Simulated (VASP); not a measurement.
# Ti16H3N in VASP: single point with PBE+D3(BJ)

Aim: the single point of Ti16H3N with PBE+D3(BJ).

Program: VASP 6.6.1. These are calculated values, not measurements. Logs are shortened: lines on timing, memory, paths and dates and some standing lists are left out, and cuts for length are marked.

**1. The cell of the first run**

The cell holds a slab with vacuum, 20 atoms: a = 5.773 Å, b = 5.773 Å, c = 26.467 Å, α = 90.00°, β = 90.00°, γ = 120.00°.

**2. Single point, PBE+D3(BJ)**

Contents of INCAR:

```
SYSTEM = Ti16H3N
PREC     = Accurate       ! precision mode
ENCUT    = 520            ! plane-wave cutoff, eV
EDIFF    = 1E-6           ! SCF threshold, eV
ISMEAR   = 0              ! smearing method
SIGMA    = 0.1            ! smearing width, eV
LREAL    = Auto         
LASPH    = .TRUE.         ! aspherical terms in the spheres
NELM     = 80             ! most SCF steps
ALGO     = Normal         ! electronic algorithm
ISIF     = 2              ! what is computed and relaxed
LWAVE    = .FALSE.        ! write WAVECAR
LCHARG   = .FALSE.        ! write CHGCAR
LDIPOL   = .TRUE.       
IDIPOL   = 3            
DIPOL    = 0.5 0.5 0.480
GGA      = PE             ! functional
IVDW     = 12             ! dispersion correction
NBANDS   = 116            ! bands
```

Contents of KPOINTS:

```
Automatic mesh
0
G
  4 4 1
  0 0 0
```

Contents of POSCAR:

```
Ti16H3N
1.0
    5.7729299510      0.0000000000      0.0000000000
   -2.8864649755      4.9995039918      0.0000000000
    0.0000000000      0.0000000000     26.4666234730
Ti N H
16 1 3
Direct
    0.3333333333      0.1666666667      0.3022674958
    0.3333333333      0.6666666667      0.3022674958
    0.8333333333      0.1666666667      0.3022674958
    0.8333333333      0.6666666667      0.3022674958
    0.1666666667      0.3333333333      0.3886797713
    0.1666666667      0.8333333333      0.3886797713
    0.6666666667      0.3333333333      0.3886797713
    0.6666666667      0.8333333333      0.3886797713
    0.3301978636      0.1699789838      0.4792614157
    0.3300560190      0.6602100995      0.4792655187
    0.8398415904      0.1698306311      0.4792627306
    0.8333622424      0.6666334135      0.4751076547
    0.1667086596      0.3333955845      0.5746713352
    0.1575153391      0.8288967197      0.5592079057
    0.6713566686      0.3424737222      0.5592112859
    0.6712304348      0.8286823923      0.5592088930
    0.1669109817      0.3337746658      0.6579735520
   -0.0154134637      0.1858938648      0.6705837707
    0.3149088286      0.2994569040      0.6705610217
    0.2013502731      0.5162099876      0.6705142900
```

Potentials or basis: VASP PAW PBE potentials, release 64 (Ti_sv, N, H).

Command:

```
$ cat potpaw_PBE.64/Ti_sv/POTCAR potpaw_PBE.64/N/POTCAR potpaw_PBE.64/H/POTCAR > POTCAR
$ mpirun -np 1 vasp_std > vasp.out
```

OUTCAR:

```text
SYSTEM = Ti16H3N
   PREC = Accurate
   ENCUT = 520
   EDIFF = 1E-6
   ISMEAR = 0
   LREAL = Auto
   LASPH = .TRUE.
   NELM = 80
   ISIF = 2
   GGA = PE
   IVDW = 12
 IVDW          = 12

 ion  position               nearest neighbor table
   1  0.333  0.167  0.302-   5 2.83   6 2.83   7 2.83   4 2.89   2 2.89   2 2.89   4 2.89   3 2.89
                             3 2.89
   2  0.333  0.667  0.302-   6 2.83   5 2.83   8 2.83   3 2.89   1 2.89   1 2.89   3 2.89   4 2.89
                             4 2.89
   3  0.833  0.167  0.302-   7 2.83   8 2.83   5 2.83   4 2.89   2 2.89   4 2.89   2 2.89   1 2.89
                             1 2.89
   4  0.833  0.667  0.302-   8 2.83   7 2.83   6 2.83   3 2.89   1 2.89   3 2.89   1 2.89   2 2.89
                             2 2.89
   5  0.167  0.333  0.389-   1 2.83   2 2.83   3 2.83   6 2.89   8 2.89   6 2.89   8 2.89   7 2.89
                             7 2.89  11 2.90   9 2.90  10 2.90
   6  0.167  0.833  0.389-   2 2.83   1 2.83   4 2.83  12 2.83   7 2.89   5 2.89   5 2.89   7 2.89
                             8 2.89   8 2.89
   7  0.667  0.333  0.389-   3 2.83   4 2.83   1 2.83  12 2.83   8 2.89   6 2.89   8 2.89   6 2.89
                             5 2.89   5 2.89
   8  0.667  0.833  0.389-   4 2.83   3 2.83   2 2.83  12 2.83   7 2.89   5 2.89   7 2.89   5 2.89
                             6 2.89   6 2.89
   9  0.330  0.170  0.479-  14 2.72  15 2.72  11 2.83  10 2.83  12 2.89  12 2.89   5 2.90
  10  0.330  0.660  0.479-  16 2.72  14 2.72  11 2.83   9 2.83  12 2.89  12 2.89   5 2.90
  11  0.840  0.170  0.479-  15 2.72  16 2.72   9 2.83  10 2.83  12 2.89  12 2.89   5 2.90
  12  0.833  0.667  0.475-  14 2.75  15 2.75  16 2.75   7 2.83   6 2.83   8 2.83  10 2.89   9 2.89
                            11 2.89  11 2.89   9 2.89  10 2.89
  13  0.167  0.333  0.575-  17 2.20  15 2.92  14 2.92  16 2.92  16 2.92  14 2.92  15 2.92
  14  0.158  0.829  0.559-   9 2.72  10 2.72  12 2.75  16 2.81  15 2.81  13 2.92  13 2.92
  15  0.671  0.342  0.559-  11 2.72   9 2.72  12 2.75  16 2.81  14 2.81  13 2.92  13 2.92
  16  0.671  0.829  0.559-  11 2.72  10 2.72  12 2.75  14 2.81  15 2.81  13 2.92  13 2.92
  17  0.167  0.334  0.658-  19 1.02  18 1.02  20 1.02  13 2.20
  18  0.985  0.186  0.671-  17 1.02
  19  0.315  0.299  0.671-  17 1.02
  20  0.201  0.516  0.671-  17 1.02

  LATTYP: Found a hexagonal cell.
 ALAT       =     5.7729299510
 C/A-ratio  =     4.5846084566

  Lattice vectors:

 A1 = (   5.7729299510,   0.0000000000,   0.0000000000)
 A2 = (  -2.8864649755,   4.9995039918,   0.0000000000)
 A3 = (   0.0000000000,   0.0000000000,  26.4666234730)

Analysis of symmetry for initial positions (statically):
=====================================================================
 Subroutine PRICEL returns:
 Original cell was already a primitive cell.

 Routine SETGRP: Setting up the symmetry group for a
 hexagonal supercell.

 Subroutine GETGRP returns: Found  1 space group operations
 (whereof  1 operations were pure point group operations)
 out of a pool of 24 trial point group operations.

The static configuration has the point symmetry C_1 .

Analysis of symmetry for dynamics (positions and initial velocities):
=====================================================================
 Subroutine PRICEL returns:
 Original cell was already a primitive cell.

 Routine SETGRP: Setting up the symmetry group for a
 hexagonal supercell.

 Subroutine GETGRP returns: Found  1 space group operations
 (whereof  1 operations were pure point group operations)
 out of a pool of 24 trial point group operations.

The dynamic configuration has the point symmetry C_1 .

 Subroutine INISYM returns: Found  1 space group operations
 (whereof  1 operations are pure point group operations),
 and found     1 'primitive' translations

----------------------------------------------------------------------------------------

                                     Primitive cell

  volume of cell :     763.8740

  direct lattice vectors                    reciprocal lattice vectors
     5.772929951  0.000000000  0.000000000     0.173222265  0.100009921  0.000000000
    -2.886464976  4.999503992  0.000000000     0.000000000  0.200019842  0.000000000
     0.000000000  0.000000000 26.466623473     0.000000000  0.000000000  0.037783437

  length of vectors
     5.772929951  5.772929951 26.466623473     0.200019842  0.200019842  0.037783437

  position of ions in fractional coordinates (direct lattice)
     0.333333333  0.166666667  0.302267496
     0.333333333  0.666666667  0.302267496
     0.833333333  0.166666667  0.302267496
     0.833333333  0.666666667  0.302267496
     0.166666667  0.333333333  0.388679771
     0.166666667  0.833333333  0.388679771
[... 12 lines left out ...]
     0.314908829  0.299456904  0.670561022
     0.201350273  0.516209988  0.670514290

  ion indices of the primitive-cell ions
   primitive index   ion index
                 1           1
                 2           2
                 3           3
                 4           4
                 5           5
                 6           6
[... 12 lines left out ...]
                19          19
                20          20

----------------------------------------------------------------------------------------

 KPOINTS: Automatic mesh

Automatic generation of k-mesh.
 Grid dimensions read from file:
 generate k-points for:    4    4    1

 Generating k-lattice:

  Cartesian coordinates                     Fractional coordinates (reciprocal lattice)
     0.043305566  0.025002480  0.000000000     0.250000000  0.000000000  0.000000000
     0.000000000  0.050004961  0.000000000     0.000000000  0.250000000  0.000000000
     0.000000000  0.000000000  0.037783437     0.000000000  0.000000000  1.000000000

  Length of vectors
     0.050004961  0.050004961  0.037783437

  Shift w.r.t. Gamma in fractional coordinates (k-lattice)
     0.000000000  0.000000000  0.000000000

 Subroutine IBZKPT returns following result:
 ===========================================

 Found     10 irreducible k-points:

 Following reciprocal coordinates:
            Coordinates               Weight
  0.000000  0.000000  0.000000      1.000000
  0.250000  0.000000  0.000000      2.000000
  0.000000  0.250000  0.000000      2.000000
 -0.250000  0.250000  0.000000      2.000000
  0.500000  0.000000  0.000000      1.000000
  0.000000  0.500000  0.000000      1.000000
  0.500000  0.500000  0.000000      1.000000
  0.250000  0.250000  0.000000      2.000000
 -0.250000  0.500000  0.000000      2.000000
  0.500000  0.250000  0.000000      2.000000
   k-points           NKPTS =     10   k-points in BZ     NKDIM =     10   number of bands    NBANDS=    116
   number of dos      NEDOS =    301   number of ions     NIONS =     20
   total plane-waves  NPLWV = 460800
   dimension x,y,z NGX =    48 NGY =   48 NGZ =  200
   dimension x,y,z NGXF=    96 NGYF=   96 NGZF=  400
   ions per type =              16   1   3
   NGX,Y,Z   is equivalent  to a cutoff of  13.82, 13.82, 12.56 a.u.
   NGXF,Y,Z  is equivalent  to a cutoff of  27.65, 27.65, 25.13 a.u.
 SYSTEM =  Ti16H3N
   PREC   = accura    normal or accurate (medium, high low for compatibility)
   ISTART =      0    job   : 0-new  1-cont  2-samecut
   ICHARG =      2    charge: 1-file 2-atom 10-const
   ISPIN  =      1    spin polarized calculation?
   LNONCOLLINEAR =      F non collinear calculations
   LSORBIT =      F    spin-orbit coupling
   LASPH  =      T    aspherical Exc in radial PAW
   ENCUT  =  520.0 eV  38.22 Ry    6.18 a.u.  10.73 10.73 49.21*2*pi/ulx,y,z
   NELM   =     80;   NELMIN=  2; NELMDL= -5     # of ELM steps
   EDIFF  = 0.1E-05   stopping-criterion for ELM
   LREAL  =      T    real-space projection
   EDIFFG = 0.1E-04   stopping-criterion for IOM
   NSW    =      0    number of steps for IOM
   IBRION =     -1    ionic relax: 0-MD 1-quasi-New 2-CG
   NFREE  =      0    steps in history (QN), initial steepest desc. (CG)
   ISIF   =      2    stress and relaxation
   ISYM   =      2    0-nonsym 1-usesym 2-fastsym
   POTIM  = 0.5000    time-step for ionic-motion
   TEBEG  =    0.0;   TEEND  =   0.0 temperature during run
   PSTRESS=    0.0 pullay stress
   NELECT =     200.0000    total number of electrons
   NUPDOWN=      -1.0000    fix difference up-down
   EMIN   =  10.00;   EMAX   =-10.00  energy-range for DOS
   EFERMI =   0.00;   METHOD = LEGACY
   ISMEAR =     0;   SIGMA  =   0.10  broadening in eV -4-tet -1-fermi 0-gaus
   EFERMI_NEDOS =   21; number of points for ismear=-14 and -15
   IALGO  =     38    algorithm
   IMIX   =      4    mixing-type and parameters
     AMIX     =   0.40;   BMIX     =  1.00
     AMIX_MAG =   1.60;   BMIX_MAG =  1.00
  volume/ion in A,a.u.               =      38.19       257.74
  Fermi-wavevector in a.u.,A,eV,Ry     =   1.047316  1.979140 14.923822  1.096870
  Thomas-Fermi vector in A             =   2.182191
   LORBIT       =      0    0 simple, 1 ext, 2 COOP (PROOUT), +10 PAW based schemes
   GGA     = PE    functional components
   LHFCALC =     F    Hartree Fock is set to
   AEXX    =    0.0000 exact exchange contribution
   IVDW    =    12    specifies the selected vdW correction
   LEPSILON=     F    determine dielectric tensor
   LRPA    =     F    only Hartree local field effects (RPA)
 non-spin polarized calculation
 Gauss-broadening in eV      SIGMA  =   0.10
  energy-cutoff  :      520.00
  volume of cell :      763.87
 maximum number of plane-waves:     20655
 NGX is ok and might be reduce to    48

 dipolmoment           0.000000      0.000000      0.647608 electrons x Angstroem

 number of electron     200.0000003 magnetization

 dipolmoment           0.000000      0.000000     -0.333753 electrons x Angstroem

 Free energy of the ion-electron system (eV)
  ---------------------------------------------------
  ext. energy  EPLUGINS =         0.00000000
  ---------------------------------------------------
  free energy    TOTEN  =      -138.51680204 eV

  energy without entropy =     -138.37595779  energy(sigma->0) =     -138.44637992

 E-fermi :   1.0999     XC(G=0):  -5.2226

 val. band max:        1.0729742445   @ k =  -0.2500   0.2500   0.0000
 cond. band min:       1.1049131164   @ k =   0.5000   0.5000   0.0000
 fundamental gap:      0.0319388719
 Fermi energy:         1.0999337133

 k-point     1 :       0.0000    0.0000    0.0000
  band No.  band energies     occupation
      1     -55.8805      2.00000
      2     -55.7844      2.00000
      3     -55.6978      2.00000
      4     -55.6850      2.00000
      5     -55.6849      2.00000
      6     -55.6641      2.00000
[... 104 lines left out ...]
    111       1.9927      0.00000
    112       1.9928      0.00000
[... 1033 lines left out ...]
    111       1.5564      0.00000
    112       1.6817      0.00000
 [bands above 112 left out]

------------------------ aborting loop because EDIFF is reached ----------------------------------------

 vacuum level on the upper side and lower side of the slab       (xc-potential included)        -1.215         0.868

 Edisp (eV)   -7.71526

 E8    (eV) :    -3.7388

  FORCE on cell =-STRESS in cart. coord.  units (eV):
  Direction    XX          YY          ZZ          XY          YZ          ZX
  --------------------------------------------------------------------------------------
  -------------------------------------------------------------------------------------
  Total      -6.19534    -6.19423    -5.00061     0.00017    -0.00537    -0.00274
  in kB     -12.99432   -12.99200   -10.48845     0.00036    -0.01127    -0.00576
  external pressure =      -12.16 kB  Pullay stress =        0.00 kB

 VOLUME and BASIS-vectors are now :
 -----------------------------------------------------------------------------
  energy-cutoff  :      520.00
  volume of cell :      763.87
      direct lattice vectors                 reciprocal lattice vectors
     5.772929951  0.000000000  0.000000000     0.173222265  0.100009921  0.000000000
    -2.886464976  4.999503992  0.000000000     0.000000000  0.200019842  0.000000000
     0.000000000  0.000000000 26.466623473     0.000000000  0.000000000  0.037783437

 POSITION                                       TOTAL-FORCE (eV/Angst)
 -----------------------------------------------------------------------------------
      1.44323      0.83325      8.00000        -0.011866      0.007289      0.495384
     -0.00000      3.33300      8.00000         0.000399     -0.014149      0.495730
      4.32970      0.83325      8.00000         0.012435      0.006916      0.496041
      2.88646      3.33300      8.00000        -0.000018      0.000048      0.454413
      0.00000      1.66650     10.28704         0.000076      0.000169     -0.132567
     -1.44323      4.16625     10.28704         0.085078      0.049126     -0.601059
[... 12 lines left out ...]
      0.95357      1.49714     17.74749        -0.000543     -0.008858     -0.006487
     -0.32764      2.58079     17.74625         0.008215      0.003351     -0.006403
 -----------------------------------------------------------------------------------
    total drift:                               -0.003302     -0.000078     -0.088141

  FREE ENERGIE OF THE ION-ELECTRON SYSTEM (eV)
  ---------------------------------------------------
  free  energy   TOTEN  =      -146.2320646988 eV

  energy  without entropy=     -146.0912204482  energy(sigma->0) =     -146.16164257

 vacuum level on the upper side and lower side of the slab         3.387         5.515
```

Run time: 53 min. Hardware: 1 thread of AMD EPYC 9R45 (Zen 5), shared host; peak memory 1.2 GiB.

What came out:

* Free energy: -146.2321 eV
* Largest force: 0.609 eV/Å
* Band gap on the k mesh: zero (bands 100 and 101 overlap by 0.62 eV)
* Dispersion energy per atom: -0.386 eV

Forces in eV/Å, atoms in the order of the input:
```
Ti  -0.012  0.007  0.495
Ti   0.000 -0.014  0.496
Ti   0.012  0.007  0.496
Ti   0.000  0.000  0.454
Ti   0.000  0.000 -0.133
Ti   0.085  0.049 -0.601
Ti   0.000 -0.098 -0.601
Ti  -0.085  0.049 -0.601
Ti  -0.006  0.005  0.002
Ti   0.000 -0.006  0.002
Ti   0.007  0.002  0.000
Ti  -0.002  0.001 -0.006
Ti   0.000 -0.002 -0.011
Ti   0.003  0.001 -0.006
Ti   0.000 -0.002 -0.008
Ti  -0.005  0.001 -0.005
N    0.000  0.000  0.046
H   -0.007  0.005 -0.007
H   -0.001 -0.009 -0.006
H    0.008  0.003 -0.006
```

Levels at points of the mesh, in eV from the Fermi level:
```tsv
k point	band 99	band 100	band 101	band 102	band 103	band 104	band 105	band 106
(0.00, 0.00, 0.00)	0.39	0.48	0.58	0.58	0.67	0.68	0.68	0.76
(0.50, 0.00, 0.00)	-0.29	-0.17	-0.14	-0.10	0.00	0.05	0.08	0.18
(0.00, 0.50, 0.00)	-0.29	-0.17	-0.14	-0.10	0.01	0.05	0.08	0.18
(0.50, 0.50, 0.00)	-0.29	-0.17	-0.14	-0.10	0.00	0.05	0.08	0.18
```

The gap in the log of VASP goes by the Fermi energy; the results here count the filled bands.